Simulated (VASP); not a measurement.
# MnO (rocksalt type) in VASP: notebook

The runs below take MnO (rocksalt type) through single point, relaxation of cell and atoms, with PBE.

Program: VASP 6.6.1. These are calculated values, not measurements. Logs are shortened: lines on timing, memory, paths and dates and some standing lists are left out, and cuts for length are marked.

**1. The cell of the first run**

It takes space group I4mm (No. 107, tetragonal). Conventional cell: a = 3.139 Å, b = 3.139 Å, c = 4.439 Å, α = 90.00°, β = 90.00°, γ = 90.00°. Mn (site symmetry 4mm) has 6 O at 2.19 to 2.25 Å within 2.9 Å. O (site symmetry 4mm) has 6 Mn at 2.19 to 2.25 Å within 2.9 Å.

**2. Single point, PBE, collinear spin, ferromagnetic start (atom 2 (O) moved by [0.0, 0.0, 0.03] A)**

The input, INCAR:

```
SYSTEM = MnO
PREC     = Accurate       ! precision mode
ENCUT    = 520            ! plane-wave cutoff, eV
EDIFF    = 1E-6           ! SCF threshold, eV
ISMEAR   = -1             ! smearing method
SIGMA    = 0.05           ! smearing width, eV
LREAL    = .False.        ! projectors in reciprocal space
LASPH    = .True.         ! aspherical terms in the spheres
NELM     = 150            ! most SCF steps
ALGO     = Normal         ! electronic algorithm
ISIF     = 2              ! what is computed and relaxed
LWAVE    = .False.        ! write WAVECAR
LCHARG   = .False.        ! write CHGCAR
ISPIN    = 2              ! spin polarisation
MAGMOM   = 4 0            ! initial moments
LORBIT   = 11             ! projections on sites
LMAXMIX  = 4              ! l up to which the mixer works
GGA      = PE             ! functional
NBANDS   = 20             ! bands
```

The input, KPOINTS:

```
regular mesh
0
Gamma
  13 13 13
  0 0 0
```

The input, POSCAR:

```
MnO
1.0
    0.0000000000      2.2197066550      2.2197066550
    2.2197066550      0.0000000000      2.2197066550
    2.2197066550      2.2197066550      0.0000000000
Mn O
1 1
Direct
    0.0000000000      0.0000000000      0.0000000000
    0.5067576497      0.5067576497      0.4932423503
```

Potentials or basis: VASP PAW PBE potentials, release 64 (Mn_pv, O).

Started as:

```sh
cat potpaw_PBE.64/Mn_pv/POTCAR potpaw_PBE.64/O/POTCAR > POTCAR
mpirun -np 1 vasp_std > vasp.out
```

OUTCAR:

```text
SYSTEM = MnO
   PREC = Accurate
   ENCUT = 520
   EDIFF = 1E-6
   ISMEAR = -1
   LREAL = .False.
   LASPH = .True.
   NELM = 150
   ISIF = 2
   ISPIN = 2
   LORBIT = 11
   GGA = PE

 ion  position               nearest neighbor table
   1  0.000  0.000  0.000-   2 2.19   2 2.22   2 2.22   2 2.22   2 2.22   2 2.25
   2  0.507  0.507  0.493-   1 2.19   1 2.22   1 2.22   1 2.22   1 2.22   1 2.25

  LATTYP: Found a face centered cubic cell.
 ALAT       =     4.4394133100

  Lattice vectors:

 A1 = (   0.0000000000,   2.2197066550,   2.2197066550)
 A2 = (   2.2197066550,   0.0000000000,   2.2197066550)
 A3 = (   2.2197066550,   2.2197066550,   0.0000000000)

Analysis of symmetry for initial positions (statically):
=====================================================================
 Subroutine PRICEL returns:
 Original cell was already a primitive cell.

 Routine SETGRP: Setting up the symmetry group for a
 face centered cubic supercell.

 Subroutine GETGRP returns: Found  8 space group operations
 (whereof  8 operations were pure point group operations)
 out of a pool of 48 trial point group operations.

The static configuration has the point symmetry C_4v.

Analysis of symmetry for dynamics (positions and initial velocities):
=====================================================================
 Subroutine PRICEL returns:
 Original cell was already a primitive cell.

 Routine SETGRP: Setting up the symmetry group for a
 face centered cubic supercell.

 Subroutine GETGRP returns: Found  8 space group operations
 (whereof  8 operations were pure point group operations)
 out of a pool of 48 trial point group operations.

The dynamic configuration has the point symmetry C_4v.

Analysis of structural, dynamic, and magnetic symmetry:
=====================================================================
 Subroutine PRICEL returns:
 Original cell was already a primitive cell.

 Routine SETGRP: Setting up the symmetry group for a
 face centered cubic supercell.

 Subroutine GETGRP returns: Found  8 space group operations
 (whereof  8 operations were pure point group operations)
 out of a pool of 48 trial point group operations.

The overall configuration has the point symmetry C_4v.

 Subroutine INISYM returns: Found  8 space group operations
 (whereof  8 operations are pure point group operations),
 and found     1 'primitive' translations

[... 115 lines left out ...]
  volume/ion in A,a.u.               =      10.94        73.80
  Fermi-wavevector in a.u.,A,eV,Ry     =   1.562022  2.951793 33.197023  2.439912
  Thomas-Fermi vector in A             =   2.665001
   LORBIT       =     11    0 simple, 1 ext, 2 COOP (PROOUT), +10 PAW based schemes
   GGA     = PE    functional components
   LHFCALC =     F    Hartree Fock is set to
   AEXX    =    0.0000 exact exchange contribution
   IVDW    =     0    specifies the selected vdW correction
   LEPSILON=     F    determine dielectric tensor
   LRPA    =     F    only Hartree local field effects (RPA)
 spin polarized calculation
  energy-cutoff  :      520.00
  volume of cell :       21.87
 maximum number of plane-waves:       609
   NGX = 11   NGY = 11   NGZ = 11

 number of electron      18.9999993 magnetization       4.7448694

 Free energy of the ion-electron system (eV)
  ---------------------------------------------------
  ext. energy  EPLUGINS =         0.00000000
  ---------------------------------------------------
  free energy    TOTEN  =       -16.40382091 eV

  energy without entropy =      -16.39507440  energy(sigma->0) =      -16.39944766

 E-fermi :   7.5858     XC(G=0): -11.8894

 val. band max:        7.5693326010   @ k =   0.0000   0.2308   0.2308
 cond. band min:       7.6006005541   @ k =   0.0000   0.4615   0.0769
 fundamental gap:      0.0312679531
 Fermi energy:         7.5858173785

 spin component 1

 k-point     1 :       0.0000    0.0000    0.0000
  band No.  band energies     occupation
      1     -42.7768      1.00000
      2     -42.7766      1.00000
      3     -42.7766      1.00000
      4     -12.7194      1.00000
      5       3.7901      1.00000
      6       3.7971      1.00000
[... 541 lines left out ...]
     19      28.6594      0.00000
     20      31.6567      0.00000

 [... further k-points ...]

 spin component 2

 k-point     1 :       0.0000    0.0000    0.0000
  band No.  band energies     occupation
      1     -38.1330      1.00000
      2     -38.1326      1.00000
      3     -38.1326      1.00000
      4     -12.2830      1.00000
      5       4.1934      1.00000
      6       4.1983      1.00000
[... 541 lines left out ...]
     19      30.0422      0.00000
     20      32.5800      0.00000

 [... further k-points ...]

------------------------ aborting loop because EDIFF is reached ----------------------------------------

  FORCE on cell =-STRESS in cart. coord.  units (eV):
  Direction    XX          YY          ZZ          XY          YZ          ZX
  --------------------------------------------------------------------------------------
  -------------------------------------------------------------------------------------
  Total        0.0295910      0.0295910      0.0522925      0.0000000     -0.0000000      0.0000000
  in kB        2.1674700      2.1674700      3.8303019      0.0000000     -0.0000000      0.0000000
  external PRESSURE =       2.7217473 kB  Pullay stress =       0.0000000 kB

 VOLUME and BASIS-vectors are now :
 -----------------------------------------------------------------------------
  energy-cutoff  :      520.00
  volume of cell :       21.87
      direct lattice vectors                 reciprocal lattice vectors
     0.000000000  2.219706655  2.219706655    -0.225254990  0.225254990  0.225254990
     2.219706655  0.000000000  2.219706655     0.225254990 -0.225254990  0.225254990
     2.219706655  2.219706655  0.000000000     0.225254990  0.225254990 -0.225254990

 POSITION                                       TOTAL-FORCE (eV/Angst)
 -----------------------------------------------------------------------------------
      0.00000      0.00000      0.00000         0.000000      0.000000      0.116800
      2.21971      2.21971      2.24971         0.000000      0.000000     -0.116800
 -----------------------------------------------------------------------------------
    total drift:                                0.000001      0.000001     -0.000004

  FREE ENERGIE OF THE ION-ELECTRON SYSTEM (eV)
  ---------------------------------------------------
  free  energy   TOTEN  =       -16.4038209061 eV

  energy  without entropy=      -16.3950744041  energy(sigma->0) =      -16.39944766

 total charge

# of ion       s       p       d       tot
------------------------------------------
    1        0.204   6.177   4.978  11.359
    2        1.561   3.415   0.000   4.977
--------------------------------------------------
tot          1.765   9.593   4.978  16.336

 magnetization (x)

# of ion       s       p       d       tot
------------------------------------------
    1        0.034   0.026   4.252   4.312
    2        0.030   0.169   0.000   0.199
--------------------------------------------------
tot          0.065   0.194   4.252   4.511
```

stdout:

```text
POSCAR found type information on POSCAR MnO
 POSCAR found :  2 types and       2 ions
 scaLAPACK will be used
 LDA part: xc-table for (Slater+PW92), standard interpolation
 POSCAR, INCAR and KPOINTS ok, starting setup
 FFT: planning ... GRIDC
 FFT: planning ... GRID_SOFT
 FFT: planning ... GRID
 WAVECAR not read
 entering main loop
```

Run time: 2.6 min. Hardware: 1 thread of Intel Xeon Platinum 8375C at 2.90GHz (Ice Lake), shared host; peak memory 0.24 GiB.

What came out:

| Property | Result |
| --- | --- |
| Free energy | -16.4038 eV |
| Pressure | 0.3 GPa |
| Largest force | 0.117 eV/Å |
| Net moment | 4.74 μB per cell |
| Site moments | Mn +4.31; O +0.20 μB |
| Valence electrons inside the program's atomic spheres | Mn 11.36; O 4.98 |

Forces on the atoms (eV/Å):
```
Mn   0.000  0.000  0.117
O    0.000  0.000 -0.117
```

Levels at points of the mesh, in eV from the Fermi level:
Spin up:
| k point | band 8 | band 9 | band 10 | band 11 | band 12 | band 13 | band 14 | band 15 | band 16 | band 17 |
| --- | --- | --- | --- | --- | --- | --- | --- | --- | --- | --- |
| (0.00, 0.00, 0.00) | -3.21 | -3.19 | -3.19 | -2.68 | -2.65 | -0.49 | 13.99 | 16.37 | 16.37 | 16.38 |
Spin down:
| k point | band 5 | band 6 | band 7 | band 8 | band 9 | band 10 |
| --- | --- | --- | --- | --- | --- | --- |
| (0.00, 0.00, 0.00) | -3.39 | -3.39 | -3.39 | 0.73 | 0.73 | 0.73 |

Caveat: the cell differs from its parent crystal (atom 2 (O) moved by [0.0, 0.0, 0.03] A); a cell with one magnetic atom can't hold antiferromagnetic order, which such compounds often take; semilocal functionals often make such compounds metallic where correlation or magnetic order opens a gap, which also shifts bond lengths.

**3. Relaxation of cell and atoms, PBE, collinear spin, ferromagnetic start**

This run uses another cell than the first one, of 11.12 Å³/atom, 1.017 times its volume.

The input, INCAR:

```
PREC = Accurate
ENCUT = 600
EDIFF = 1E-6
ISMEAR = -1
SIGMA = 0.05
LREAL = F
LASPH = T
NELM = 150
ALGO = Normal
ISIF = 3
LWAVE = F
LCHARG = F
ISPIN = 2
MAGMOM = 4 0
LORBIT = 11
LMAXMIX = 4
GGA = PE
IBRION = 2
NSW = 100
EDIFFG = -0.005
```

The input, KPOINTS:

```
regular mesh
0
Gamma
  13 13 13
```

The input, POSCAR:

```
MnO
1.0
    0.0000000000      2.2322827293      2.2322827293
    2.2322827293      0.0000000000      2.2322827293
    2.2322827293      2.2322827293      0.0000000000
Mn O
1 1
Direct
    0.0000000000      0.0000000000      0.0000000000
    0.5000000000      0.5000000000      0.5000000000
```

Potentials or basis: VASP PAW PBE potentials, release 64 (Mn_pv, O).

Started as:

```sh
cat potpaw_PBE.64/Mn_pv/POTCAR potpaw_PBE.64/O/POTCAR > POTCAR
mpirun -np 1 vasp_std > vasp.out
```

OUTCAR:

```text
PREC = Accurate
   ENCUT = 600
   EDIFF = 1E-6
   ISMEAR = -1
   LREAL = F
   LASPH = T
   NELM = 150
   ISIF = 3
   ISPIN = 2
   LORBIT = 11
   GGA = PE
   IBRION = 2
   NSW = 100
   EDIFFG = -0.005

 ion  position               nearest neighbor table
   1  0.000  0.000  0.000-   2 2.23   2 2.23   2 2.23   2 2.23   2 2.23   2 2.23
   2  0.500  0.500  0.500-   1 2.23   1 2.23   1 2.23   1 2.23   1 2.23   1 2.23

  LATTYP: Found a face centered cubic cell.
 ALAT       =     4.4645654586

  Lattice vectors:

 A1 = (   0.0000000000,   2.2322827293,   2.2322827293)
 A2 = (   2.2322827293,   0.0000000000,   2.2322827293)
 A3 = (   2.2322827293,   2.2322827293,   0.0000000000)

Analysis of symmetry for initial positions (statically):
=====================================================================
 Subroutine PRICEL returns:
[... 698 lines left out ...]
      6       1.4442      1.00000
      7       1.7727      1.00000
      8       4.8591      1.00000
      9       5.3368      1.00000
     10       5.6317      1.00000
     11       7.1107      0.99993
     12       7.1681      0.99978
     13      12.1173      0.00000
     14      15.5147      0.00000
     15      18.2672      0.00000

 [... further k-points ...]

 spin component 2

 k-point     1 :       0.0000    0.0000    0.0000
  band No.  band energies     occupation
      1     -38.1303      1.00000
      2     -38.1303      1.00000
      3     -38.1303      1.00000
      4     -12.2821      1.00000
      5       4.2027      1.00000
      6       4.2027      1.00000
      7       4.2027      1.00000
      8       8.3145      0.00000
      9       8.3145      0.00000
     10       8.3145      0.00000
     11       8.4008      0.00000
     12       8.9469      0.00000
     13       8.9469      0.00000
     14      22.2265      0.00000
[... 444 lines left out ...]
  FREE ENERGIE OF THE ION-ELECTRON SYSTEM (eV)
  ---------------------------------------------------
  free  energy   TOTEN  =       -16.4082856880 eV

  energy  without entropy=      -16.3995764795  energy(sigma->0) =      -16.40393108

 reached required accuracy - stopping structural energy minimisation

 total charge

# of ion       s       p       d       tot
------------------------------------------
    1        0.204   6.177   4.978  11.359
    2        1.558   3.417   0.000   4.975
--------------------------------------------------
tot          1.761   9.594   4.978  16.334

 magnetization (x)

# of ion       s       p       d       tot
------------------------------------------
    1        0.034   0.026   4.251   4.311
    2        0.030   0.168   0.000   0.199
--------------------------------------------------
tot          0.065   0.194   4.251   4.510
```

OSZICAR:

```text
N       E                     dE             d eps       ncg     rms          rms(c)
DAV:   1     0.172748499352E+03    0.17275E+03   -0.11992E+04  5040   0.164E+03
DAV:   2    -0.997074309434E+01   -0.18272E+03   -0.17301E+03  5509   0.408E+02
DAV:   3    -0.186574251223E+02   -0.86867E+01   -0.86134E+01  5488   0.978E+01
[... 23 lines left out ...]
       N       E                     dE             d eps       ncg     rms          rms(c)
DAV:   1    -0.164085011810E+02   -0.21530E-03   -0.37394E-03  5068   0.903E-01    0.150E-01
DAV:   2    -0.164082811288E+02    0.22005E-03   -0.52292E-04  5089   0.333E-01    0.123E-01
DAV:   3    -0.164082877612E+02   -0.66324E-05   -0.51155E-05  5110   0.780E-02    0.390E-02
DAV:   4    -0.164082864156E+02    0.13457E-05   -0.12439E-06  4253   0.116E-02    0.193E-02
DAV:   5    -0.164082856880E+02    0.72754E-06   -0.14609E-06  4226   0.140E-02
   3 F= -.16408286E+02 E0= -.16403931E+02  d E =-.191036E-02  mag=     4.7429
```

Run time: 4 min. Hardware: 1 thread of Intel Xeon Platinum 8375C at 2.90GHz (Ice Lake), shared host; peak memory 0.21 GiB.

Results:

```
Free energy                                           : -16.4083 eV
Relaxed volume                                        : 10.93 Å³/atom
Relaxed cell                                          : a = 3.139 Å, b = 3.139 Å, c = 3.139 Å, α = 60.00°, β = 60.00°, γ = 60.00°
Space group after relaxing (to 0.05 Å)                : Fm-3m (No. 225)
Energy gained by relaxing                             : 1.0 meV/atom
Ionic steps                                           : 3
Pressure after relaxing                               : 0.0 GPa
Net moment                                            : 4.74 μB per cell
Site moments                                          : Mn +4.31; O +0.20 μB
Valence electrons inside the program's atomic spheres : Mn 11.36; O 4.97
```

The path:
| step | energy change (eV) | largest force (eV/Å) | pressure (GPa) | volume (Å³) |
| --- | --- | --- | --- | --- |
| 1 | 0.0000 | 0.0000 | -1.63 | 22.25 |
| 2 | -0.0019 | 0.0000 | -0.08 | 21.89 |
| 3 | -0.0019 | 0.0000 | 0.02 | 21.87 |

Final structure:
```
Mn O
1.0
     0.00000    2.21942    2.21942
     2.21942    0.00000    2.21942
     2.21942    2.21942    0.00000
Mn O
1 1
Direct
  0.00000 0.00000 0.00000
  0.50000 0.50000 0.50000
```

Levels at points of the mesh, in eV from the Fermi level:
Spin up:
```
           k point  band 8  band 9  band 10  band 11  band 12  band 13  band 14  band 15
(0.00, 0.00, 0.00)   -3.21   -3.21    -3.21    -2.68    -2.68    -0.49    14.00    16.38
```
Spin down:
| k point | band 5 | band 6 | band 7 | band 8 | band 9 | band 10 |
| --- | --- | --- | --- | --- | --- | --- |
| (0.00, 0.00, 0.00) | -3.39 | -3.39 | -3.39 | 0.72 | 0.72 | 0.72 |

Caveat: a cell with one magnetic atom can't hold antiferromagnetic order, which such compounds often take; semilocal functionals often make such compounds metallic where correlation or magnetic order opens a gap, which also shifts bond lengths. With open d or f shells a metallic result of PBE can be an artefact of self-interaction; +U or a hybrid may open a gap.
